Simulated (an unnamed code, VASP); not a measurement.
One calculation of La, two programs

INCAR

```
SYSTEM = La
ALGO = Normal
EDIFF = 1E-8
ENCUT = 520
ISIF = 2
ISMEAR = -1
LASPH = .True.
LCHARG = .False.
LEFG = .True.
LREAL = .False.
LWAVE = .False.
NBANDS = 18
NELM = 80
PREC = Accurate
SIGMA = 0.05
```

The input KPOINTS:

```
k-points
0
Gamma
  11 11 6
  0 0 0
```

POSCAR

```
La
1.0
    3.7993498420      0.0000000000      0.0000000000
   -1.8996749210      3.2903334810      0.0000000000
    0.0000000000      0.0000000000      6.1498775812
La
2
Direct
    0.3333333333      0.6666666667      0.2500000000
    0.6666666667      0.3333333333      0.7500000000
```

Input for the unnamed code:

```yaml
crystal:
  lattice:
    - [3.799349842, 0.0, 0.0]
    - [-1.899674921, 3.290333481, 0.0]
    - [0.0, 0.0, 6.1498775812]
  atoms:
    - { symbol: La, position: [0.3333333333, 0.6666666667, 0.25] }
    - { symbol: La, position: [0.6666666667, 0.3333333333, 0.75] }
kpoints:
  mp_grid: { grid: [11, 11, 6] }
scf:
  occupations: { method: fermi_dirac, width: 0.05 }
hamiltonian:
  xc: lda
  pseudopotentials: { kind: all_electron, datasets: crystal }
output:
  forces: true
  stress: true
  eigenvalues: true
  efg: { contact_densities: true }
```

Change from the starting cell: volume scaled by 1.04, crystal datasets.

Alike in both runs: task electric field gradients; functional LDA; k mesh 11 × 11 × 6; occupations fermi-dirac, width 0.05 eV; no spin polarisation.

|  | VASP | unnamed code |
| --- | --- | --- |
| version | VASP 6.6.1 | unnamed code |
| potentials or method | VASP PAW LDA potentials, release 64 (La), cutoff 520 eV | all-electron PAW with datasets made for the crystal, scalar-relativistic |

|  | VASP | unnamed code | unnamed code less VASP |
| --- | --- | --- | --- |
| pressure (GPa) | -3.8 | -3.8 | +0.08 |
| traceless stress, the component that is largest in VASP (GPa) | -0.15 | -0.14 | +0.010 |
| size of Vzz on the site where it differs most (V/Å²) | 9.3 | 8.1 | -1.18 |

LDA's correlation is that of Perdew and Zunger in VASP and of Perdew and Wang (1992) in the unnamed code. The unnamed code ran all-electron here, and VASP with PAW potentials.

Spin-orbit coupling is off throughout.

Cost of the runs:

|  | unnamed code | VASP |
| --- | --- | --- |
| wall time | 10 s | not given |
| run on | 1 thread | 1 core |
| processor | Intel Xeon 6975P-C (Granite Rapids) | Intel Xeon Platinum 8488C (Sapphire Rapids) |
| launch command | `dft run input.yaml --threads 1 --pin off --max-ram 3072MiB --backend cpu --events-out ev --progress --plain --runs-dir out` | `mpirun -np 1 vasp_std > vasp.out` |

Each run was timed once on a host shared with other jobs, which can slow it. A time includes anything else that the run computed. The unnamed code was a development build. These times show the scale of the cost.
